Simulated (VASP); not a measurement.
Here is a VASP 6.6.1 calculation.

INCAR

```
SYSTEM = CsI
PREC = Accurate ; ENCUT = 500
EDIFF = 1E-8 ; ISMEAR = 0
SIGMA = 0.01 ; LREAL = .FALSE.
LASPH = .TRUE. ; NELM = 120
ALGO = Normal ; ISIF = 3
LWAVE = .FALSE. ; LCHARG = .TRUE.
GGA = PS ; NBANDS = 15
IBRION = 6 ; NFREE = 2
POTIM = 0.015 ; NSW = 1
GGA_COMPAT = .FALSE.
```

Contents of KPOINTS:

```
regular mesh
0
G
  6 6 6
  0 0 0
```

Contents of POSCAR:

```
CsI
1.0
    4.2311867957      0.0000000000      0.0000000000
    0.0000000000      4.2311867957      0.0000000000
    0.0000000000      0.0000000000      4.2311867957
Cs I
1 1
Direct
    0.0000000000      0.0000000000      0.0000000000
    0.5000000000      0.5000000000      0.5000000000
```

Potentials or basis: VASP PAW PBE potentials, release 64 (Cs_sv, I).

The run is started by

```sh
$ cat potpaw_PBE.64/Cs_sv/POTCAR potpaw_PBE.64/I/POTCAR > POTCAR
$ mpirun -np 1 vasp_std > vasp.out
```

(1) What does it give for the elastic constants C11, C12, C44?

(2) Predict the Voigt bulk modulus.

(3) Estimate the highest phonon frequency at Γ, LO-TO splitting left out.

## Answers

(1) 46, 25, 22 GPa.

(2) 32 GPa.

(3) 94 cm⁻¹.

Pressure term: the cell is under a pressure of 4.1 GPa, the mean of the first three numbers on the first "in kB" line of OUTCAR. VASP's IBRION = 6 tables leave the pressure out of the nine constants of the upper-left block (C11, C12, …, C33). This is a convention, and it matters only for a stressed cell: the moduli and the test of stability need the slopes of stress against strain, which include it. So 4.1 GPa was added to those nine, and the others, such as C44, are unchanged. That makes C11 46 GPa in place of 42, and the Voigt bulk modulus 32 GPa in place of 28.

Caveat: the cell is under stress, which shifts elastic constants; the PAW data sets were made with another functional, which shifts forces and pressure a little.

The PBEsol elastic-constant run behind this (2 atoms in its input) took 15 min of wall time on one MPI rank of AMD EPYC 7R13. The host was shared, so the time is rough.
